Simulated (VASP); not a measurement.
# InP (F-43m) in VASP: single point with LDA

Aim: the single point of InP with LDA.

Program: VASP 6.6.1. These are calculated values, not measurements. Logs are shortened: lines on timing, memory, paths and dates and some standing lists are left out, and cuts for length are marked.

### 1 The cell of the first run

It takes space group F-43m (No. 216, cubic). Conventional cell: a = 5.827 Å, b = 5.827 Å, c = 5.827 Å, α = 90.00°, β = 90.00°, γ = 90.00°. In (site symmetry -43m) has 4 P at 2.52 Å within 3.3 Å. P (site symmetry -43m) has 4 In at 2.52 Å within 3.3 Å.

### 2 Single point, LDA

The input, INCAR:

```
SYSTEM = InP
PREC = Accurate
ENCUT = 500
EDIFF = 1E-6
ISMEAR = 0
SIGMA = 0.02
LREAL = .FALSE.
LASPH = .TRUE.
NELM = 120
ALGO = Normal
ISIF = 2
LWAVE = .FALSE.
LCHARG = .FALSE.
GGA = CA
NBANDS = 16
GGA_COMPAT = .FALSE.
```

The input, KPOINTS:

```
Automatic mesh
0
G
  10 10 10
  0 0 0
```

The input, POSCAR:

```
InP
1.0
    0.0000000000      2.9134982459      2.9134982459
    2.9134982459      0.0000000000      2.9134982459
    2.9134982459      2.9134982459      0.0000000000
In P
1 1
Direct
    0.0000000000      0.0000000000      0.0000000000
    0.2500000000      0.2500000000      0.2500000000
```

Potentials or basis: VASP PAW LDA potentials, release 64 (In_d, P).

Started as:

```bash
$ cat potpaw_LDA.64/In_d/POTCAR potpaw_LDA.64/P/POTCAR > POTCAR
$ mpirun -np 1 vasp_std > vasp.out
```

OUTCAR:

```text
SYSTEM = InP
   PREC = Accurate
   ENCUT = 500
   EDIFF = 1E-6
   ISMEAR = 0
   LREAL = .FALSE.
   LASPH = .TRUE.
   NELM = 120
   ISIF = 2
   GGA = CA

 ion  position               nearest neighbor table
   1  0.000  0.000  0.000-   2 2.52   2 2.52   2 2.52   2 2.52
   2  0.250  0.250  0.250-   1 2.52   1 2.52   1 2.52   1 2.52

  LATTYP: Found a face centered cubic cell.
 ALAT       =     5.8269964918

  Lattice vectors:

 A1 = (   0.0000000000,   2.9134982459,   2.9134982459)
 A2 = (   2.9134982459,   0.0000000000,   2.9134982459)
 A3 = (   2.9134982459,   2.9134982459,   0.0000000000)

Analysis of symmetry for initial positions (statically):
=====================================================================
 Subroutine PRICEL returns:
 Original cell was already a primitive cell.

 Routine SETGRP: Setting up the symmetry group for a
 face centered cubic supercell.

 Subroutine GETGRP returns: Found 24 space group operations
 (whereof 24 operations were pure point group operations)
 out of a pool of 48 trial point group operations.

The static configuration has the point symmetry T_d .

Analysis of symmetry for dynamics (positions and initial velocities):
=====================================================================
 Subroutine PRICEL returns:
 Original cell was already a primitive cell.

 Routine SETGRP: Setting up the symmetry group for a
 face centered cubic supercell.

 Subroutine GETGRP returns: Found 24 space group operations
 (whereof 24 operations were pure point group operations)
 out of a pool of 48 trial point group operations.

The dynamic configuration has the point symmetry T_d .

 Subroutine INISYM returns: Found 24 space group operations
 (whereof 24 operations are pure point group operations),
 and found     1 'primitive' translations

----------------------------------------------------------------------------------------

                                     Primitive cell

  volume of cell :      49.4623

  direct lattice vectors                    reciprocal lattice vectors
     0.000000000  2.913498246  2.913498246    -0.171614999  0.171614999  0.171614999
     2.913498246  0.000000000  2.913498246     0.171614999 -0.171614999  0.171614999
     2.913498246  2.913498246  0.000000000     0.171614999  0.171614999 -0.171614999

  length of vectors
     4.120308733  4.120308733  4.120308733     0.297245898  0.297245898  0.297245898

  position of ions in fractional coordinates (direct lattice)
     0.000000000  0.000000000  0.000000000
     0.250000000  0.250000000  0.250000000

  ion indices of the primitive-cell ions
   primitive index   ion index
                 1           1
                 2           2

----------------------------------------------------------------------------------------

 KPOINTS: Automatic mesh

Automatic generation of k-mesh.
 Grid dimensions read from file:
 generate k-points for:   10   10   10

 Generating k-lattice:

  Cartesian coordinates                     Fractional coordinates (reciprocal lattice)
    -0.017161500  0.017161500  0.017161500     0.100000000  0.000000000  0.000000000
     0.017161500 -0.017161500  0.017161500     0.000000000  0.100000000  0.000000000
     0.017161500  0.017161500 -0.017161500     0.000000000  0.000000000  0.100000000

  Length of vectors
     0.029724590  0.029724590  0.029724590

  Shift w.r.t. Gamma in fractional coordinates (k-lattice)
     0.000000000  0.000000000  0.000000000

 Subroutine IBZKPT returns following result:
 ===========================================

 Found     47 irreducible k-points:

 Following reciprocal coordinates:
            Coordinates               Weight
  0.000000  0.000000  0.000000      1.000000
  0.100000  0.000000  0.000000      8.000000
  0.200000  0.000000  0.000000      8.000000
  0.300000  0.000000  0.000000      8.000000
  0.400000  0.000000  0.000000      8.000000
  0.500000  0.000000  0.000000      4.000000
[... 16 lines left out ...]
  0.300000  0.300000  0.000000      6.000000
  0.400000  0.300000  0.000000     24.000000
 [... further k-points ...]
   k-points           NKPTS =     47   k-points in BZ     NKDIM =     47   number of bands    NBANDS=     16
   number of dos      NEDOS =    301   number of ions     NIONS =      2
   total plane-waves  NPLWV =  27000
   dimension x,y,z NGX =    30 NGY =   30 NGZ =   30
   dimension x,y,z NGXF=    60 NGYF=   60 NGZF=   60
   ions per type =               1   1
   NGX,Y,Z   is equivalent  to a cutoff of  12.10, 12.10, 12.10 a.u.
   NGXF,Y,Z  is equivalent  to a cutoff of  24.21, 24.21, 24.21 a.u.
 SYSTEM =  InP
   PREC   = accura    normal or accurate (medium, high low for compatibility)
   ISTART =      0    job   : 0-new  1-cont  2-samecut
   ICHARG =      2    charge: 1-file 2-atom 10-const
   ISPIN  =      1    spin polarized calculation?
   LNONCOLLINEAR =      F non collinear calculations
   LSORBIT =      F    spin-orbit coupling
   LASPH  =      T    aspherical Exc in radial PAW
   ENCUT  =  500.0 eV  36.75 Ry    6.06 a.u.   7.51  7.51  7.51*2*pi/ulx,y,z
   NELM   =    120;   NELMIN=  2; NELMDL= -5     # of ELM steps
   EDIFF  = 0.1E-05   stopping-criterion for ELM
   LREAL  =      F    real-space projection
   EDIFFG = 0.1E-04   stopping-criterion for IOM
   NSW    =      0    number of steps for IOM
   IBRION =     -1    ionic relax: 0-MD 1-quasi-New 2-CG
   NFREE  =      0    steps in history (QN), initial steepest desc. (CG)
   ISIF   =      2    stress and relaxation
   ISYM   =      2    0-nonsym 1-usesym 2-fastsym
   POTIM  = 0.5000    time-step for ionic-motion
   TEBEG  =    0.0;   TEEND  =   0.0 temperature during run
   PSTRESS=    0.0 pullay stress
   NELECT =      18.0000    total number of electrons
   NUPDOWN=      -1.0000    fix difference up-down
   EMIN   =  10.00;   EMAX   =-10.00  energy-range for DOS
   EFERMI =   0.00;   METHOD = LEGACY
   ISMEAR =     0;   SIGMA  =   0.02  broadening in eV -4-tet -1-fermi 0-gaus
   EFERMI_NEDOS =   21; number of points for ismear=-14 and -15
   IALGO  =     38    algorithm
   IMIX   =      4    mixing-type and parameters
     AMIX     =   0.40;   BMIX     =  1.00
     AMIX_MAG =   1.60;   BMIX_MAG =  1.00
  volume/ion in A,a.u.               =      24.73       166.89
  Fermi-wavevector in a.u.,A,eV,Ry     =   1.168802  2.208715 18.586890  1.366098
  Thomas-Fermi vector in A             =   2.305284
   LORBIT       =      0    0 simple, 1 ext, 2 COOP (PROOUT), +10 PAW based schemes
   GGA     = CA    functional components
   LHFCALC =     F    Hartree Fock is set to
   AEXX    =    0.0000 exact exchange contribution
   IVDW    =     0    specifies the selected vdW correction
   LEPSILON=     F    determine dielectric tensor
   LRPA    =     F    only Hartree local field effects (RPA)
 non-spin polarized calculation
 Gauss-broadening in eV      SIGMA  =   0.02
  energy-cutoff  :      500.00
  volume of cell :       49.46
 maximum number of plane-waves:      1279
   NGX = 15   NGY = 15   NGZ = 15

 number of electron      18.0000011 magnetization

 Free energy of the ion-electron system (eV)
  ---------------------------------------------------
  ext. energy  EPLUGINS =         0.00000000
  ---------------------------------------------------
  free energy    TOTEN  =        -9.67415668 eV

  energy without entropy =       -9.67415668  energy(sigma->0) =       -9.67415668

 E-fermi :   5.3043     XC(G=0):  -9.6864

 val. band max:        5.2027890369   @ k =   0.0000   0.0000   0.0000
 cond. band min:       5.8084151662   @ k =   0.0000   0.0000   0.0000
 fundamental gap:      0.6056261293
 Fermi energy:         5.3043185386

 k-point     1 :       0.0000    0.0000    0.0000
  band No.  band energies     occupation
      1      -9.0210      2.00000
      2      -9.0210      2.00000
      3      -9.0210      2.00000
      4      -8.8570      2.00000
      5      -8.8570      2.00000
      6      -6.4640      2.00000
[... 8 lines left out ...]
     15      14.6821      0.00000
     16      14.6821      0.00000

 k-point     2 :       0.1000    0.0000    0.0000
  band No.  band energies     occupation
      1      -9.0345      2.00000
      2      -9.0157      2.00000
      3      -9.0157      2.00000
      4      -8.8571      2.00000
      5      -8.8571      2.00000
      6      -6.3450      2.00000
[... 8 lines left out ...]
     15      14.1452      0.00000
     16      14.1546      0.00000

 k-point     3 :       0.2000    0.0000    0.0000
  band No.  band energies     occupation
      1      -9.0682      2.00000
      2      -9.0030      2.00000
      3      -9.0030      2.00000
      4      -8.8560      2.00000
      5      -8.8560      2.00000
      6      -6.0023      2.00000
[... 8 lines left out ...]
     15      13.7036      0.00000
     16      14.3831      0.00000

 k-point     4 :       0.3000    0.0000    0.0000
  band No.  band energies     occupation
      1      -9.1074      2.00000
      2      -8.9898      2.00000
      3      -8.9898      2.00000
      4      -8.8518      2.00000
      5      -8.8518      2.00000
      6      -5.4867      2.00000
[... 8 lines left out ...]
     15      13.9961      0.00000
     16      13.9961      0.00000
[... 324 lines left out ...]
 k-point    22 :      -0.2000    0.2000    0.0000
  band No.  band energies     occupation
      1      -9.1179      2.00000
      2      -8.9809      2.00000
      3      -8.9796      2.00000
      4      -8.8625      2.00000
      5      -8.8484      2.00000
      6      -5.3129      2.00000
[... 8 lines left out ...]
     15      15.4120      0.00000
     16      16.4462      0.00000

 k-point    23 :       0.3000    0.3000    0.0000
  band No.  band energies     occupation
      1      -9.1589      2.00000
      2      -8.9486      2.00000
      3      -8.9486      2.00000
      4      -8.8922      2.00000
      5      -8.8322      2.00000
      6      -5.1635      2.00000
[... 8 lines left out ...]
     15      15.4173      0.00000
     16      18.0395      0.00000

 k-point    24 :       0.4000    0.3000    0.0000
  band No.  band energies     occupation
      1      -9.1794      2.00000
      2      -8.9389      2.00000
      3      -8.9351      2.00000
      4      -8.8962      2.00000
      5      -8.8283      2.00000
      6      -4.7221      2.00000
[... 8 lines left out ...]
     15      15.8383      0.00000
     16      17.9069      0.00000

 [... further k-points ...]

------------------------ aborting loop because EDIFF is reached ----------------------------------------

  FORCE on cell =-STRESS in cart. coord.  units (eV):
  Direction    XX          YY          ZZ          XY          YZ          ZX
  --------------------------------------------------------------------------------------
  -------------------------------------------------------------------------------------
  Total        0.0042252      0.0042252      0.0042252      0.0000000      0.0000000      0.0000000
  in kB        0.1368629      0.1368629      0.1368629      0.0000000      0.0000000      0.0000000
  external PRESSURE =       0.1368629 kB  Pullay stress =       0.0000000 kB

 VOLUME and BASIS-vectors are now :
 -----------------------------------------------------------------------------
  energy-cutoff  :      500.00
  volume of cell :       49.46
      direct lattice vectors                 reciprocal lattice vectors
     0.000000000  2.913498246  2.913498246    -0.171614999  0.171614999  0.171614999
     2.913498246  0.000000000  2.913498246     0.171614999 -0.171614999  0.171614999
     2.913498246  2.913498246  0.000000000     0.171614999  0.171614999 -0.171614999

 POSITION                                       TOTAL-FORCE (eV/Angst)
 -----------------------------------------------------------------------------------
      0.00000      0.00000      0.00000        -0.000000     -0.000000     -0.000000
      1.45675      1.45675      1.45675         0.000000      0.000000      0.000000
 -----------------------------------------------------------------------------------
    total drift:                               -0.000000     -0.000000     -0.000000

  FREE ENERGIE OF THE ION-ELECTRON SYSTEM (eV)
  ---------------------------------------------------
  free  energy   TOTEN  =        -9.6741566797 eV

  energy  without entropy=       -9.6741566797  energy(sigma->0) =       -9.67415668
```

Wall time 38 s (1 thread of Intel Xeon (Emerald Rapids), shared host); peak memory 0.17 GiB.

What came out:

```yaml
Free_energy: -9.6742 eV
Pressure: 0.0 GPa
Band_gap_on_the_k_mesh: 0.61 eV
```

Levels at points of the mesh, in eV from the valence-band top:
```csv
k point,band 5,band 6,band 7,band 8,band 9,band 10,band 11,band 12,band 13,band 14
"(0.00, 0.00, 0.00)",-14.06,-11.67,0.00,0.00,0.00,0.61,3.96,3.96,3.96,8.37
"(0.50, 0.00, 0.00)",-14.05,-9.85,-5.92,-1.02,-1.02,1.37,4.71,4.71,6.93,9.32
"(0.50, 0.50, 0.00)",-14.02,-9.16,-5.94,-2.42,-2.42,1.57,2.12,9.10,9.55,9.55
```

Caveat: semilocal functionals underestimate gaps, and a narrow one can read as zero; spin-orbit coupling is left out, which moves the levels of the heavy elements.
